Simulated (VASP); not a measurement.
## GaSeF: relaxation of cell and atoms with PBE

Crystal: GaSeF.

```
Ga Se F
1.0
     4.25984    0.00000    0.00000
     0.00000    1.91162    4.30498
     0.00000   -1.91162    4.30498
Ga Se F
1 1 1
Cartesian
  2.1299 0.0000 8.4221
  2.1299 0.0000 2.0244
  2.1299 0.0000 4.2815
```

The cell was generated, and may not be a known phase.

| Item | Value |
| --- | --- |
| Program | VASP 6.6.1 |
| Task | relaxation of cell and atoms |
| Functional | PBE |
| Potentials or basis | VASP PAW PBE potentials, release 64 (Ga_d, Se, F) |
| Cutoff | 600 eV |
| k mesh | 3 × 4 × 4 |
| Occupations | gaussian, width 0.15 eV |
| Spin | no spin polarisation |
| Dipole correction | no |
| Further INCAR settings | ALGO = Normal; EDIFF = 1e-07; IBRION = 2; EDIFFG = -0.08; NSW = 36; ISIF = 3 |

| Quantity | Value |
| --- | --- |
| Relaxed volume | 26.09 Å³/atom |
| Relaxed cell | a = 4.676 Å, b = 4.649 Å, c = 4.649 Å, α = 50.76°, β = 90.00°, γ = 90.00° |
| Space group after relaxing (to 0.1 Å) | Amm2 (No. 38) |
| Energy gained by relaxing | 319.6 meV/atom |
| Ionic steps | 19 |
| Pressure after relaxing | 0.2 GPa |
| Largest force after relaxing | 0.069 eV/Å |
| Band gap on the k mesh | zero (bands 13 and 14 overlap by 0.96 eV) |

Forces on the atoms (eV/Å):
```
Ga   0.000  0.000  0.069
Se   0.000  0.000 -0.055
F    0.000  0.000 -0.014
```

Stress tensor (GPa, compression positive):
```
0.43 0.00 0.00
0.00 0.16 0.00
0.00 0.00 0.15
```

The path:
```
step  energy change (eV)  largest force (eV/Å)  pressure (GPa)  volume (Å³)
   1              0.0000                2.5845           12.63        70.11
   2             -0.3119                0.3508           -5.02        90.14
   3             -0.5973                0.7045           -0.50        80.33
   4             -0.5976                0.7261           -0.33        80.10
   5             -0.5975                0.7458           -0.17        79.90
   6             -0.6486                0.6255           -0.40        79.96
   7             -0.7125                1.0358           -0.65        80.02
   8             -0.7417                0.9813           -0.71        79.79
   9             -0.8208                0.8065           -0.80        79.10
  10             -0.9250                0.3920           -0.30        77.62
  11             -0.7347                0.6485            5.25        74.36
  12             -0.9341                0.3567            0.31        77.09
  13             -0.9357                0.2884            0.76        76.67
  14             -0.9363                0.3093            0.61        76.80
  15             -0.9474                0.1129           -0.08        77.66
  16             -0.9494                0.0589           -0.54        78.29
  17             -0.9560                0.0894            0.00        77.98
  18             -0.9570                0.1139            0.32        77.81
  19             -0.9589                0.0694            0.25        78.26
```

Final structure:
```xyz
3
Lattice="4.6760 0.0000 0.0000 0.0000 1.9925 4.2001 0.0000 -1.9925 4.2001" Properties=species:S:1:pos:R:3 pbc="T T T"
Ga    2.3380    0.0000    7.8290
Se    2.3380    0.0000    1.9694
F     2.3380    0.0000    4.5708
```

Levels at points of the mesh, in eV from the Fermi level:
| k point | band 9 | band 10 | band 11 | band 12 | band 13 | band 14 | band 15 | band 16 | band 17 |
| --- | --- | --- | --- | --- | --- | --- | --- | --- | --- |
| (0.00, 0.00, 0.00) | -4.71 | -3.71 | -1.75 | -1.11 | -0.80 | -0.41 | 4.87 | 5.77 | 6.60 |
| (0.00, 0.50, 0.00) | -5.09 | -3.28 | -2.48 | -0.28 | -0.25 | 1.81 | 3.90 | 6.77 | 7.35 |
| (0.00, 0.50, 0.50) | -5.18 | -3.42 | -2.67 | -0.49 | 0.16 | 2.66 | 4.03 | 5.80 | 6.65 |

It took 6.3 min on 1 thread of Intel(R) Xeon(R) Processor (Emerald Rapids), on a shared host, peak memory 0.26 GiB.

Caveat: the k points lie up to 0.45 Å⁻¹ apart in the final cell, too coarse for converged energies and pressures of a metal; the relaxation stopped at a loose force limit of 0.08 eV/Å, so its end isn't a converged minimum.
